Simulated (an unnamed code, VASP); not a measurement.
# Two plane-wave programs on C

The input INCAR:

```
PREC = Accurate
ENCUT = 520
EDIFF = 1E-7
ISMEAR = 0
SIGMA = 0.15
LREAL = F
LASPH = T
NELM = 60
ALGO = Normal
ISIF = 2
LWAVE = F
LCHARG = F
GGA = PE
NBANDS = 16
```

KPOINTS

```
Automatic mesh
0
Gamma
  18 18 6
```

Contents of POSCAR:

```
C
1.0
    1.2908711330     -2.1360444485      0.0000000000
    1.2908711330      2.1360444485      0.0000000000
    0.0000000000      0.0000000000      8.7070207245
C
4
Direct
    0.0833329406      0.9166670594      0.7503043452
    0.5833329406      0.4166670594      0.2496956548
    0.9166670594      0.0833329406      0.2496956548
    0.4166670594      0.5833329406      0.7503043452
```

Input for the unnamed code:

```yaml
crystal:
  lattice:
    - [1.290871133, -2.1360444485, 0.0]
    - [1.290871133, 2.1360444485, 0.0]
    - [0.0, 0.0, 8.7070207245]
  atoms:
    - { symbol: C, position: [0.0833329406, 0.9166670594, 0.7503043452] }
    - { symbol: C, position: [0.5833329406, 0.4166670594, 0.2496956548] }
    - { symbol: C, position: [0.9166670594, 0.0833329406, 0.2496956548] }
    - { symbol: C, position: [0.4166670594, 0.5833329406, 0.7503043452] }
basis:
  ecutwfc: 520.0
kpoints:
  mp_grid: { grid: [18, 18, 6] }
hamiltonian:
  xc: pbe
  pseudopotentials: { kind: paw, paw: { folder: soft_1 } }
scf:
  occupations: { method: gaussian, width: 0.15 }
output:
  forces: true
  stress: true
  eigenvalues: true
```

Change from the starting cell: normal strain along x +0.0467, normal strain along y +0.0000.

Alike in both runs: task single point; functional PBE; k mesh 18 × 18 × 6; occupations gaussian, width 0.15 eV; no spin polarisation.

```csv
,VASP,unnamed code
version,VASP 6.6.1,unnamed code
potentials or method,"VASP PAW PBE potentials, release 64 (C)","scalar-relativistic, plane waves, PAW"
plane-wave cutoff (eV),520,520
valence electrons in the cell,16,16
```

```tsv
	VASP	unnamed code	unnamed code less VASP
gap on the k mesh at the Fermi level (eV)	0.41	0.41	-0.001
least direct gap on the mesh (eV)	0.41	0.41	-0.001
pressure (GPa)	-12.5	-12.8	-0.30
traceless stress, the component that is largest in VASP (GPa)	-20.13	-20.26	-0.133
rms of the force components (eV/Å)	0.173	0.167	-0.0060
```

Atom by atom the forces differ by 0.006 eV/Å (rms over components).

How long it took:

- unnamed code: 11 s of wall time on 2 threads of an Arm Neoverse V1, started by `dft run input.yaml --threads 2 --pin off --max-ram 4096MiB --backend cpu --events-out ev --progress --plain --runs-dir out`.

Each run was timed once on a shared host, so it is rough. A run may also have computed things that aren't shown. The unnamed code was a development build. These times show the scale of the cost.
